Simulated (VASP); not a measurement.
# Ir (P6/mmm) in VASP: notebook, part 2 of 2

VASP 6.6.1.

## Step 3: Single point, r2SCAN

This run uses another cell than the first one, of 15.54 Å³/atom.

POSCAR reads:

```
Ir
1.0
    2.6351739606      0.0000000000      0.0000000000
   -1.3175869803      2.2821275933      0.0000000000
    0.0000000000      0.0000000000      2.5832669021
Ir
1
Direct
    0.0000000000      0.0000000000      0.0000000000
```

INCAR.step1 reads:

```
PREC = Accurate ; ENCUT = 520
ISMEAR = 0 ; SIGMA = 0.1
LREAL = F ; LASPH = T
NELM = 60 ; NBANDS = 10
GGA = PE ; ALGO = Normal
EDIFF = 1E-4 ; LWAVE = T
LCHARG = F
```

INCAR.step2 reads:

```
PREC = Accurate ; ENCUT = 520
EDIFF = 1E-6 ; ISMEAR = 0
SIGMA = 0.1 ; LREAL = F
LASPH = T ; NELM = 60
ALGO = Normal ; ISIF = 2
LWAVE = F ; LCHARG = F
METAGGA = R2SCAN ; LMIXTAU = T
NBANDS = 10 ; ISTART = 1
```

KPOINTS reads:

```
Automatic mesh
0
Gamma
  9 9 8
```

Potentials or basis: VASP PAW PBE potentials, release 64 (Ir).

Command:

```sh
cat potpaw_PBE.64/Ir/POTCAR > POTCAR
cp INCAR.step1 INCAR
mpirun -np 1 vasp_std > vasp.out
cp INCAR.step2 INCAR
mpirun -np 1 vasp_std > vasp.out
```

Wall time 29 s (1 thread of AMD EPYC 7R13, shared host); peak memory 0.14 GiB.

Results (log left out):

```yaml
Free_energy: -51.8276 eV
Pressure: 1.9 GPa
Band_gap_on_the_k_mesh: zero (an odd number of electrons rules out a gap without spin polarisation)
```

Stress tensor (GPa, compression positive):
```
1.97 0.00 0.00
0.00 1.97 0.00
0.00 0.00 1.76
```

Levels at points of the mesh, in eV from the Fermi level:
```csv
k point,band 1,band 2,band 3,band 4,band 5,band 6,band 7,band 8
"(0.00, 0.00, 0.00)",-10.21,-6.56,-3.32,-3.32,1.34,1.34,15.30,16.17
"(0.00, 0.00, 0.50)",-7.52,-2.79,-2.79,-1.29,-1.12,-1.12,5.84,19.11
```

Caveat: the PAW data sets were made with another functional, which shifts forces and pressure a little; spin-orbit coupling is left out, which moves the levels of the heavy elements.

## Step 4: Relaxation of cell and atoms, r2SCAN

POSCAR reads:

```
Ir
1.0
    2.6194997309      0.0000000000      0.0000000000
   -1.3097498655      2.2685533122      0.0000000000
    0.0000000000      0.0000000000      2.4475950611
Ir
1
Direct
    0.0000000000      0.0000000000      0.0000000000
```

INCAR.step1 reads:

```
PREC = Accurate ; ENCUT = 600
ISMEAR = 0 ; SIGMA = 0.1
LREAL = False ; LASPH = True
NELM = 60 ; GGA = PE
ALGO = Normal ; EDIFF = 1E-4
LWAVE = True ; LCHARG = False
```

INCAR.step2 reads:

```
PREC = Accurate ; ENCUT = 600
EDIFF = 1E-6 ; ISMEAR = 0
SIGMA = 0.1 ; LREAL = False
LASPH = True ; NELM = 60
ALGO = Normal ; ISIF = 3
LWAVE = False ; LCHARG = False
METAGGA = R2SCAN ; LMIXTAU = True
IBRION = 2 ; NSW = 90
EDIFFG = -0.04 ; ISTART = 1
```

KPOINTS reads:

```
regular mesh
0
Gamma
  9 9 8
```

Command:

```sh
cat potpaw_PBE.64/Ir/POTCAR > POTCAR
cp INCAR.step1 INCAR
mpirun -np 1 vasp_std > vasp.out
cp INCAR.step2 INCAR
mpirun -np 1 vasp_std > vasp.out
```

Wall time 2.3 min (1 thread of AMD EPYC 7R13, shared host); peak memory 0.16 GiB.

Results (log left out):

| Property | Result |
| --- | --- |
| Free energy | -51.8281 eV |
| Relaxed volume | 15.62 Å³/atom |
| Relaxed cell | a = 2.640 Å, b = 2.640 Å, c = 2.589 Å, α = 90.00°, β = 90.00°, γ = 120.00° |
| Space group after relaxing (to 0.1 Å) | P6/mmm (No. 191) |
| Pressure after relaxing | 0.2 GPa |
| Band gap on the k mesh | zero (an odd number of electrons rules out a gap without spin polarisation) |

Final structure:
```xyz
1
Lattice="2.6396 0.0000 0.0000 -1.3198 2.2859 0.0000 0.0000 0.0000 2.5886" Properties=species:S:1:pos:R:3 pbc="T T T"
Ir    0.0000    0.0000    0.0000
```

Levels at points of the mesh, in eV from the Fermi level:
| k point | band 1 | band 2 | band 3 | band 4 | band 5 | band 6 | band 7 | band 8 |
| --- | --- | --- | --- | --- | --- | --- | --- | --- |
| (0.00, 0.00, 0.00) | -10.16 | -6.51 | -3.30 | -3.30 | 1.33 | 1.33 | 15.26 | 16.18 |
| (0.00, 0.00, 0.50) | -7.48 | -2.77 | -2.77 | -1.27 | -1.11 | -1.11 | 5.78 | 19.10 |

Caveat: the PAW data sets were made with another functional, which shifts forces and pressure a little; spin-orbit coupling is left out, which moves the levels of the heavy elements.

## Step 5: Single point, r2SCAN

This run uses another cell than the first one, of 15.56 Å³/atom.

POSCAR reads:

```
Ir
1.0
    2.6387635240      0.0000000000      0.0000000000
   -1.3193817620      2.2852362464      0.0000000000
    0.0000000000      0.0000000000      2.5809976697
Ir
1
Direct
    0.0000000000      0.0000000000      0.0000000000
```

INCAR.step1 reads:

```
SYSTEM = Ir
PREC = Accurate
ENCUT = 520
ISMEAR = 0
SIGMA = 0.1
LREAL = .False.
LASPH = .True.
NELM = 100
NBANDS = 10
GGA = PE
ALGO = Normal
EDIFF = 1E-4
LWAVE = .True.
LCHARG = .False.
```

INCAR.step2 reads:

```
SYSTEM = Ir
PREC = Accurate
ENCUT = 520
EDIFF = 1E-7
ISMEAR = 0
SIGMA = 0.1
LREAL = .False.
LASPH = .True.
NELM = 100
ALGO = Normal
ISIF = 2
LWAVE = .False.
LCHARG = .False.
METAGGA = R2SCAN
LMIXTAU = .True.
NBANDS = 10
ISTART = 1
```

KPOINTS reads:

```
regular mesh
0
Gamma
  24 24 22
  0 0 0
```

Potentials or basis: VASP PAW PBE potentials, release 64 (Ir).

Command:

```sh
cat potpaw_PBE.64/Ir/POTCAR > POTCAR
cp INCAR.step1 INCAR
mpirun -np 1 vasp_std > vasp.out
cp INCAR.step2 INCAR
mpirun -np 1 vasp_std > vasp.out
```

OUTCAR:

```text
SYSTEM = Ir
   PREC = Accurate
   ENCUT = 520
   EDIFF = 1E-7
   ISMEAR = 0
   LREAL = .False.
   LASPH = .True.
   NELM = 100
   ISIF = 2
   METAGGA = R2SCAN
   ISTART = 1

 ion  position               nearest neighbor table
   1  0.000  0.000  0.000-

  LATTYP: Found a hexagonal cell.
 ALAT       =     2.6387635240
 C/A-ratio  =     0.9781087415

  Lattice vectors:

 A1 = (   2.6387635240,   0.0000000000,   0.0000000000)
 A2 = (  -1.3193817620,   2.2852362464,   0.0000000000)
[... 493 lines left out ...]

 [... further k-points ...]

------------------------ aborting loop because EDIFF is reached ----------------------------------------

  FORCE on cell =-STRESS in cart. coord.  units (eV):
  Direction    XX          YY          ZZ          XY          YZ          ZX
  --------------------------------------------------------------------------------------
  -------------------------------------------------------------------------------------
  Total        0.1913167      0.1913167      0.1646982     -0.0000000     -0.0000000      0.0000000
  in kB       19.6944713     19.6944713     16.9543171     -0.0000000     -0.0000000      0.0000000
  external PRESSURE =      18.7810865 kB  Pullay stress =       0.0000000 kB

 VOLUME and BASIS-vectors are now :
 -----------------------------------------------------------------------------
  energy-cutoff  :      520.00
  volume of cell :       15.56
      direct lattice vectors                 reciprocal lattice vectors
     2.638763524  0.000000000  0.000000000     0.378965372  0.218795759  0.000000000
    -1.319381762  2.285236246  0.000000000     0.000000000  0.437591519  0.000000000
     0.000000000  0.000000000  2.580997670     0.000000000  0.000000000  0.387447076

 POSITION                                       TOTAL-FORCE (eV/Angst)
 -----------------------------------------------------------------------------------
      0.00000      0.00000      0.00000        -0.000000      0.000000      0.000000
 -----------------------------------------------------------------------------------
    total drift:                               -0.000000      0.000000      0.000000

  FREE ENERGIE OF THE ION-ELECTRON SYSTEM (eV)
  ---------------------------------------------------
  free  energy   TOTEN  =       -51.7909436244 eV

  energy  without entropy=      -51.7856942572  energy(sigma->0) =      -51.78831894
```

OUTCAR.step1:

```text
SYSTEM = Ir
   PREC = Accurate
   ENCUT = 520
   ISMEAR = 0
   LREAL = .False.
   LASPH = .True.
   NELM = 100
[... 530 lines left out ...]
 -----------------------------------------------------------------------------------
      0.00000      0.00000      0.00000        -0.000000      0.000000      0.000000
 -----------------------------------------------------------------------------------
    total drift:                               -0.000000      0.000000      0.000000

  FREE ENERGIE OF THE ION-ELECTRON SYSTEM (eV)
  ---------------------------------------------------
  free  energy   TOTEN  =        -8.2873669254 eV

  energy  without entropy=       -8.2817962652  energy(sigma->0) =       -8.28458160
```

Run time: 4.8 min. Hardware: 1 thread of AMD EPYC 7R13, shared host; peak memory 0.23 GiB.

Results:

```
Free energy            : -51.7909 eV
Pressure               : 1.9 GPa
Band gap on the k mesh : zero (an odd number of electrons rules out a gap without spin polarisation)
```

Stress tensor (GPa, compression positive):
```
1.97 0.00 0.00
0.00 1.97 0.00
0.00 0.00 1.70
```

Caveat: the PAW data sets were made with another functional, which shifts forces and pressure a little; spin-orbit coupling is left out, which moves the levels of the heavy elements.

## Step 6: The runs side by side

| task | cell | k mesh | cutoff (eV) | gap on the mesh (eV) | pressure (GPa) |
| --- | --- | --- | --- | --- | --- |
| single point | a = 2.619, b = 2.619, c = 2.448 Å, angles 90.0, 90.0, 120.0°, 1 atom | 9 × 9 × 8 | 520 | none | 25.9 |
| single point | a = 2.635, b = 2.635, c = 2.583 Å, angles 90.0, 90.0, 120.0°, 1 atom | 9 × 9 × 8 | 520 | none | 1.9 |
| relaxation of cell and atoms | relaxed from a = 2.619, b = 2.619, c = 2.448 Å, angles 90.0, 90.0, 120.0°, 1 atom | 9 × 9 × 8 | 600 | none | 0.2 |
| single point | a = 2.639, b = 2.639, c = 2.581 Å, angles 90.0, 90.0, 120.0°, 1 atom | 24 × 24 × 22 | 520 | none | 1.9 |

Alike in all rows: level r2SCAN; potentials or basis VASP PAW PBE potentials, release 64 (Ir); no spin polarisation; smearing gaussian 0.1 eV.

Caveats: the PAW data sets were made with another functional, which shifts forces and pressure a little; spin-orbit coupling is left out, which moves the levels of the heavy elements; the stress differs along the axes, from 16 to 45 GPa (at least some runs).

Total energies depend on the potentials used, so only differences within one code and one set of settings carry meaning.
